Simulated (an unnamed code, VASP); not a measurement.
# Sr6MgAg in VASP and in the unnamed code

```
CELL_PARAMETERS angstrom
5.51995 3.18694 3.74902
-5.51995 3.18694 3.74902
0.00000 -6.37388 3.74902
ATOMIC_POSITIONS crystal
Sr 0.16215 0.83785 0.50000
Sr 0.50000 0.16215 0.83785
Sr 0.83785 0.50000 0.16215
Sr 0.83785 0.16215 0.50000
Sr 0.50000 0.83785 0.16215
Sr 0.16215 0.50000 0.83785
Mg 0.50000 0.50000 0.50000
Ag 0.00000 0.00000 0.00000
```

Alike in both runs: functional PBE; k mesh 6 × 6 × 6; occupations gaussian, width 0.1 eV; no spin polarisation.

The unnamed code relaxed the structure, and its values are those at the end. VASP's run is a single point on that final structure, the one shown.

```csv
,VASP,unnamed code
version,VASP 6.6.1,unnamed code
potentials or method,"VASP PAW PBE potentials, release 64 (Sr_sv, Mg, Ag)","scalar-relativistic, plane waves, PAW"
plane-wave cutoff (eV),520,420
valence electrons in the cell,73,89
```

|  | VASP | unnamed code | unnamed code less VASP |
| --- | --- | --- | --- |
| gap on the k mesh at the Fermi level (eV) | none | none | - |
| pressure (GPa) | 0.0 | 0.0 | -0.01 |

A gap of «none» marks a metal or a gap that the smearing closes. The functional is the same, so the differences come from potentials, cutoffs and numerics. VASP's potentials hold 73 valence electrons a cell and the unnamed code's 89, so a difference there can come from the potentials and not from the codes.

Cost of the runs:

|  | VASP | unnamed code |
| --- | --- | --- |
| wall time | not given | 69 s |
| run on | 1 core | 1 thread |
| processor | Intel Xeon Platinum 8259CL (Skylake/Cascade Lake) | AMD EPYC 9R45 (Zen 5) |
| launch command | `mpirun -np 1 vasp_std > vasp.out` | `dft run input.yaml --threads 1 --pin off --max-ram 2560MiB --backend cpu --events-out ev --progress --plain --runs-dir out` |

Each time is that of a single run on a shared host, so it is rough. The unnamed code's time covers its whole relaxation, of 6 steps. The unnamed code was a development build. These times show the scale of the cost.
